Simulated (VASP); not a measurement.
# BeTe (gw) (Imm2) in VASP: a series of runs

BeTe (gw) is run at these levels: PBEsol; tasks: single point.

All numbers are computed with VASP 6.6.1; they aren't measurements. Logs are shortened: lines on timing, memory, paths and dates and some standing lists are left out, and cuts for length are marked.

**1. The cell of the first run**

It takes space group Imm2 (No. 44, orthorhombic). The conventional cell has a = 3.924 Å, b = 3.964 Å, c = 5.627 Å, α = 90.00°, β = 90.00°, γ = 90.00°. Be (site symmetry mm2) has 4 Te at 2.42 to 2.43 Å within 3.2 Å. Within 3.2 Å of Te (site symmetry mm2) lie 4 Be at 2.42 to 2.43 Å.

**2. Single point, PBEsol**

INCAR

```
SYSTEM = BeTe
ALGO = Normal
EDIFF = 1E-6
ENCUT = 600
GGA = PS
GGA_COMPAT = .FALSE.
ISIF = 2
ISMEAR = 0
LASPH = .TRUE.
LCHARG = .FALSE.
LREAL = .FALSE.
LWAVE = .FALSE.
NBANDS = 11
NELM = 120
PREC = Accurate
SIGMA = 0.01
```

KPOINTS

```
k-points
0
G
  4 4 4
  0 0 0
```

POSCAR

```
BeTe
1.0
   -0.0143700031      2.7888919957      2.8133016263
    2.7888919957     -0.0143700031      2.8133016263
    2.7745219927      2.7745219927      0.0000000000
Be Te
1 1
Direct
   -0.0006746581     -0.0006746581      0.0006746581
    0.2506746581      0.2506746581      0.2493253419
```

Potentials or basis: VASP PAW PBE potentials, release 64 (Be, Te).

Started as:

```bash
$ cat potpaw_PBE.64/Be/POTCAR potpaw_PBE.64/Te/POTCAR > POTCAR
$ mpirun -np 1 vasp_std > vasp.out
```

OUTCAR:

```text
SYSTEM = BeTe
   EDIFF = 1E-6
   ENCUT = 600
   GGA = PS
   ISIF = 2
   ISMEAR = 0
   LASPH = .TRUE.
   LREAL = .FALSE.
   NELM = 120
   PREC = Accurate

 ion  position               nearest neighbor table
   1  0.999  0.999  0.001-   2 2.42   2 2.42   2 2.43   2 2.43
   2  0.251  0.251  0.249-   1 2.42   1 2.42   1 2.43   1 2.43

  LATTYP: Found a body centered orthorhombic cell.
 ALAT       =     3.9237666312
 B/A-ratio  =     1.0103585433
 C/A-ratio  =     1.4339800965

  Lattice vectors:

 A1 = (   0.0143700031,  -2.7888919957,  -2.8133016263)
 A2 = (  -0.0143700030,   2.7888919958,  -2.8133016263)
 A3 = (   2.7888919957,  -0.0143700031,   2.8133016263)

Analysis of symmetry for initial positions (statically):
=====================================================================
 Subroutine PRICEL returns:
 Original cell was already a primitive cell.

 Routine SETGRP: Setting up the symmetry group for a
 body centered orthorhombic supercell.

 Subroutine GETGRP returns: Found  4 space group operations
 (whereof  4 operations were pure point group operations)
 out of a pool of  8 trial point group operations.

The static configuration has the point symmetry C_2v.

Analysis of symmetry for dynamics (positions and initial velocities):
=====================================================================
 Subroutine PRICEL returns:
 Original cell was already a primitive cell.

 Routine SETGRP: Setting up the symmetry group for a
 body centered orthorhombic supercell.

 Subroutine GETGRP returns: Found  4 space group operations
 (whereof  4 operations were pure point group operations)
 out of a pool of  8 trial point group operations.

The dynamic configuration has the point symmetry C_2v.

 Subroutine INISYM returns: Found  4 space group operations
 (whereof  4 operations are pure point group operations),
 and found     1 'primitive' translations

----------------------------------------------------------------------------------------

                                     Primitive cell

  volume of cell :      43.7621

  direct lattice vectors                    reciprocal lattice vectors
    -0.014370003  2.788891996  2.813301626    -0.178363635  0.178363635  0.177727122
     2.788891996 -0.014370003  2.813301626     0.178363635 -0.178363635  0.177727122
     2.774521993  2.774521993  0.000000000     0.180211222  0.180211222 -0.177727122

  length of vectors
     3.961412766  3.961412766  3.923766631     0.308567824  0.308567824  0.310707417

  position of ions in fractional coordinates (direct lattice)
     0.999325342  0.999325342  0.000674658
     0.250674658  0.250674658  0.249325342

  ion indices of the primitive-cell ions
   primitive index   ion index
                 1           1
                 2           2

----------------------------------------------------------------------------------------

 KPOINTS: k-points

Automatic generation of k-mesh.
 Grid dimensions read from file:
 generate k-points for:    4    4    4

 Generating k-lattice:

  Cartesian coordinates                     Fractional coordinates (reciprocal lattice)
    -0.044590909  0.044590909  0.044431780     0.250000000  0.000000000  0.000000000
     0.044590909 -0.044590909  0.044431780     0.000000000  0.250000000  0.000000000
     0.045052806  0.045052806 -0.044431780    -0.000000000 -0.000000000  0.250000000

  Length of vectors
     0.077141956  0.077141956  0.077676854

  Shift w.r.t. Gamma in fractional coordinates (k-lattice)
     0.000000000  0.000000000  0.000000000

 Subroutine IBZKPT returns following result:
 ===========================================

 Found     18 irreducible k-points:

 Following reciprocal coordinates:
            Coordinates               Weight
  0.000000  0.000000  0.000000      1.000000
  0.250000  0.000000  0.000000      4.000000
  0.500000  0.000000  0.000000      2.000000
  0.250000  0.250000  0.000000      2.000000
  0.500000  0.250000  0.000000      4.000000
 -0.250000  0.250000  0.000000      2.000000
[... 10 lines left out ...]
  0.250000  0.250000  0.500000      2.000000
 -0.250000  0.250000  0.500000      2.000000
   k-points           NKPTS =     18   k-points in BZ     NKDIM =     18   number of bands    NBANDS=     11
   number of dos      NEDOS =    301   number of ions     NIONS =      2
   total plane-waves  NPLWV =  32768
   dimension x,y,z NGX =    32 NGY =   32 NGZ =   32
   dimension x,y,z NGXF=    64 NGYF=   64 NGZF=   64
   ions per type =               1   1
   NGX,Y,Z   is equivalent  to a cutoff of  13.43, 13.43, 13.56 a.u.
   NGXF,Y,Z  is equivalent  to a cutoff of  26.86, 26.86, 27.12 a.u.
 SYSTEM =  BeTe
   PREC   = accura    normal or accurate (medium, high low for compatibility)
   ISTART =      0    job   : 0-new  1-cont  2-samecut
   ICHARG =      2    charge: 1-file 2-atom 10-const
   ISPIN  =      1    spin polarized calculation?
   LNONCOLLINEAR =      F non collinear calculations
   LSORBIT =      F    spin-orbit coupling
   LASPH  =      T    aspherical Exc in radial PAW
   ENCUT  =  600.0 eV  44.10 Ry    6.64 a.u.   7.91  7.91  7.84*2*pi/ulx,y,z
   NELM   =    120;   NELMIN=  2; NELMDL= -5     # of ELM steps
   EDIFF  = 0.1E-05   stopping-criterion for ELM
   LREAL  =      F    real-space projection
   EDIFFG = 0.1E-04   stopping-criterion for IOM
   NSW    =      0    number of steps for IOM
   IBRION =     -1    ionic relax: 0-MD 1-quasi-New 2-CG
   NFREE  =      0    steps in history (QN), initial steepest desc. (CG)
   ISIF   =      2    stress and relaxation
   ISYM   =      2    0-nonsym 1-usesym 2-fastsym
   POTIM  = 0.5000    time-step for ionic-motion
   TEBEG  =    0.0;   TEEND  =   0.0 temperature during run
   PSTRESS=    0.0 pullay stress
   NELECT =       8.0000    total number of electrons
   NUPDOWN=      -1.0000    fix difference up-down
   EMIN   =  10.00;   EMAX   =-10.00  energy-range for DOS
   EFERMI =   0.00;   METHOD = LEGACY
   ISMEAR =     0;   SIGMA  =   0.01  broadening in eV -4-tet -1-fermi 0-gaus
   EFERMI_NEDOS =   21; number of points for ismear=-14 and -15
   IALGO  =     38    algorithm
   IMIX   =      4    mixing-type and parameters
     AMIX     =   0.40;   BMIX     =  1.00
     AMIX_MAG =   1.60;   BMIX_MAG =  1.00
  volume/ion in A,a.u.               =      21.88       147.66
  Fermi-wavevector in a.u.,A,eV,Ry     =   0.929121  1.755783 11.745436  0.863265
  Thomas-Fermi vector in A             =   2.055370
   LORBIT       =      0    0 simple, 1 ext, 2 COOP (PROOUT), +10 PAW based schemes
   GGA     = PS    functional components
   LHFCALC =     F    Hartree Fock is set to
   AEXX    =    0.0000 exact exchange contribution
   IVDW    =     0    specifies the selected vdW correction
   LEPSILON=     F    determine dielectric tensor
   LRPA    =     F    only Hartree local field effects (RPA)
 non-spin polarized calculation
 Gauss-broadening in eV      SIGMA  =   0.01
  energy-cutoff  :      600.00
  volume of cell :       43.76
 maximum number of plane-waves:      1468
   NGX = 15   NGY = 15   NGZ = 15

 number of electron       8.0000000 magnetization

 Free energy of the ion-electron system (eV)
  ---------------------------------------------------
  ext. energy  EPLUGINS =         0.00000000
  ---------------------------------------------------
  free energy    TOTEN  =        -8.12954780 eV

  energy without entropy =       -8.12954780  energy(sigma->0) =       -8.12954780

 E-fermi :   5.3982     XC(G=0):  -9.2709

 val. band max:        5.3178813664   @ k =   0.0000   0.0000   0.0000
 cond. band min:       7.0251038224   @ k =   0.5000   0.0000   0.5000
 fundamental gap:      1.7072224560
 Fermi energy:         5.3982214254

 k-point     1 :       0.0000    0.0000    0.0000
  band No.  band energies     occupation
      1      -7.2119      2.00000
      2       5.2228      2.00000
      3       5.2277      2.00000
      4       5.3179      2.00000
      5       8.7686      0.00000
      6       8.8154      0.00000
      7       8.8688      0.00000
      8       9.1517      0.00000
      9      13.4678      0.00000
     10      15.4386      0.00000
     11      15.6190      0.00000

 k-point     2 :       0.2500    0.0000    0.0000
  band No.  band energies     occupation
      1      -6.6429      2.00000
      2       1.8120      2.00000
      3       4.5282      2.00000
      4       4.6296      2.00000
      5       8.5934      0.00000
      6       9.6972      0.00000
      7       9.7587      0.00000
      8      12.3155      0.00000
      9      14.1778      0.00000
     10      14.2145      0.00000
     11      14.3299      0.00000

 k-point     3 :       0.5000    0.0000    0.0000
  band No.  band energies     occupation
      1      -5.8263      2.00000
      2      -0.4648      2.00000
      3       4.0582      2.00000
      4       4.1658      2.00000
      5       8.3708      0.00000
      6       9.7724      0.00000
      7       9.8587      0.00000
      8      12.9298      0.00000
      9      16.1492      0.00000
     10      16.7229      0.00000
     11      16.8079      0.00000

 k-point     4 :       0.2500    0.2500    0.0000
  band No.  band energies     occupation
      1      -6.4498      2.00000
      2       2.2666      2.00000
      3       3.4806      2.00000
      4       3.5968      2.00000
      5       7.7880      0.00000
      6       9.5757      0.00000
      7      11.7197      0.00000
      8      11.7506      0.00000
      9      13.9405      0.00000
     10      15.9298      0.00000
     11      16.5895      0.00000
[... 155 lines left out ...]
 k-point    16 :       0.5000    0.0000    0.5000
  band No.  band energies     occupation
      1      -5.2812      2.00000
      2       0.0248      2.00000
      3       2.4871      2.00000
      4       2.5028      2.00000
      5       7.0251      0.00000
      6       7.8035      0.00000
      7      15.0599      0.00000
      8      15.0951      0.00000
      9      16.8914      0.00000
     10      18.3730      0.00000
     11      18.6716      0.00000

 k-point    17 :       0.2500    0.2500    0.5000
  band No.  band energies     occupation
      1      -5.8642      2.00000
      2       0.7511      2.00000
      3       1.9588      2.00000
      4       4.0048      2.00000
      5       8.9466      0.00000
      6      10.7505      0.00000
      7      11.3101      0.00000
      8      11.8447      0.00000
      9      13.5473      0.00000
     10      15.2960      0.00000
     11      17.6958      0.00000

 k-point    18 :      -0.2500    0.2500    0.5000
  band No.  band energies     occupation
      1      -5.2455      2.00000
      2       0.5814      2.00000
      3       1.4050      2.00000
      4       1.9131      2.00000
      5      10.3661      0.00000
      6      10.6546      0.00000
      7      10.7331      0.00000
      8      11.4318      0.00000
      9      16.3221      0.00000
     10      17.1566      0.00000
     11      18.2442      0.00000

------------------------ aborting loop because EDIFF is reached ----------------------------------------

  FORCE on cell =-STRESS in cart. coord.  units (eV):
  Direction    XX          YY          ZZ          XY          YZ          ZX
  --------------------------------------------------------------------------------------
  -------------------------------------------------------------------------------------
  Total        0.3506086      0.3506086      0.2030306      0.1463924     -0.0000000     -0.0000000
  in kB       12.8361548     12.8361548      7.4331693      5.3595818     -0.0000000     -0.0000000
  external PRESSURE =      11.0351596 kB  Pullay stress =       0.0000000 kB

 VOLUME and BASIS-vectors are now :
 -----------------------------------------------------------------------------
  energy-cutoff  :      600.00
  volume of cell :       43.76
      direct lattice vectors                 reciprocal lattice vectors
    -0.014370003  2.788891996  2.813301626    -0.178363635  0.178363635  0.177727122
     2.788891996 -0.014370003  2.813301626     0.178363635 -0.178363635  0.177727122
     2.774521993  2.774521993  0.000000000     0.180211222  0.180211222 -0.177727122

 POSITION                                       TOTAL-FORCE (eV/Angst)
 -----------------------------------------------------------------------------------
      2.77452      2.77452      5.62281        -0.000000     -0.000000      0.002216
      1.38726      1.38726      1.41045         0.000000      0.000000     -0.002216
 -----------------------------------------------------------------------------------
    total drift:                                0.000000      0.000000     -0.000226

  FREE ENERGIE OF THE ION-ELECTRON SYSTEM (eV)
  ---------------------------------------------------
  free  energy   TOTEN  =        -8.1295477954 eV

  energy  without entropy=       -8.1295477954  energy(sigma->0) =       -8.12954780
```

It took 7.2 s on 1 thread of Intel Xeon 6975P-C, shared host; peak memory 0.18 GiB.

What came out:

```yaml
Free_energy: -8.1295 eV
Pressure: 1.1 GPa
Band_gap_on_the_k_mesh: 1.71 eV, indirect (least direct gap 3.45 eV)
```

Forces on the atoms (eV/Å):
```
Be   0.000  0.000  0.002
Te   0.000  0.000 -0.002
```

Levels at points of the mesh, in eV from the valence-band top:
| k point | band 1 | band 2 | band 3 | band 4 | band 5 | band 6 | band 7 | band 8 | band 9 |
| --- | --- | --- | --- | --- | --- | --- | --- | --- | --- |
| (0.00, 0.00, 0.00) | -12.53 | -0.10 | -0.09 | 0.00 | 3.45 | 3.50 | 3.55 | 3.83 | 8.15 |
| (0.50, 0.00, 0.00) | -11.14 | -5.78 | -1.26 | -1.15 | 3.05 | 4.45 | 4.54 | 7.61 | 10.83 |
| (0.50, 0.50, 0.00) | -10.64 | -5.34 | -2.82 | -2.70 | 1.76 | 2.57 | 9.73 | 9.79 | 11.51 |
| (0.00, 0.00, 0.50) | -11.11 | -5.77 | -1.28 | -1.24 | 2.97 | 4.44 | 4.46 | 7.56 | 10.85 |
| (0.50, 0.00, 0.50) | -10.60 | -5.29 | -2.83 | -2.82 | 1.71 | 2.49 | 9.74 | 9.78 | 11.57 |

Caveat: the k points lie up to 0.49 Å⁻¹ apart; the PAW data sets were made with another functional, which shifts forces and pressure a little; spin-orbit coupling is left out, which moves the levels of the heavy elements.

**3. Single point, PBEsol**

INCAR

```
PREC = Accurate ; ENCUT = 600
EDIFF = 1E-6 ; ISMEAR = 0
SIGMA = 0.01 ; LREAL = F
LASPH = T ; NELM = 120
ALGO = Normal ; ISIF = 2
LWAVE = F ; LCHARG = F
GGA = PS ; NBANDS = 11
GGA_COMPAT = F
```

KPOINTS

```
regular mesh
0
Gamma
  4 4 4
```

POSCAR is that of step 2.

Potentials or basis: VASP PAW PBE potentials, release 64 (Be, Te).

Started as:

```bash
$ cat potpaw_PBE.64/Be/POTCAR potpaw_PBE.64/Te/POTCAR > POTCAR
$ mpirun -np 1 vasp_std > vasp.out
```

It took 7.6 s on 1 thread of Intel Xeon 6975P-C, shared host; peak memory 0.17 GiB.

The run converged. Its results:

- Free energy: -8.1295 eV
- Pressure: 1.1 GPa
- Band gap on the k mesh: 1.71 eV, indirect (least direct gap 3.45 eV)

Forces in eV/Å, atoms in the order of the input:
```
Be   0.000  0.000  0.002
Te   0.000  0.000 -0.002
```

Stress tensor (GPa, compression positive):
```
1.28 0.54 0.00
0.54 1.28 0.00
0.00 0.00 0.74
```

Levels at points of the mesh, in eV from the valence-band top:
| k point | band 1 | band 2 | band 3 | band 4 | band 5 | band 6 | band 7 | band 8 | band 9 |
| --- | --- | --- | --- | --- | --- | --- | --- | --- | --- |
| (0.00, 0.00, 0.00) | -12.53 | -0.10 | -0.09 | 0.00 | 3.45 | 3.50 | 3.55 | 3.83 | 8.15 |
| (0.50, 0.00, 0.00) | -11.14 | -5.78 | -1.26 | -1.15 | 3.05 | 4.45 | 4.54 | 7.61 | 10.83 |
| (0.50, 0.50, 0.00) | -10.64 | -5.34 | -2.82 | -2.70 | 1.76 | 2.57 | 9.73 | 9.79 | 11.51 |
| (0.00, 0.00, 0.50) | -11.11 | -5.77 | -1.28 | -1.24 | 2.97 | 4.44 | 4.46 | 7.56 | 10.85 |
| (0.50, 0.00, 0.50) | -10.60 | -5.29 | -2.83 | -2.82 | 1.71 | 2.49 | 9.74 | 9.78 | 11.57 |

Caveat: the k points lie up to 0.49 Å⁻¹ apart; the PAW data sets were made with another functional, which shifts forces and pressure a little; spin-orbit coupling is left out, which moves the levels of the heavy elements. A k mesh can miss the band edges.
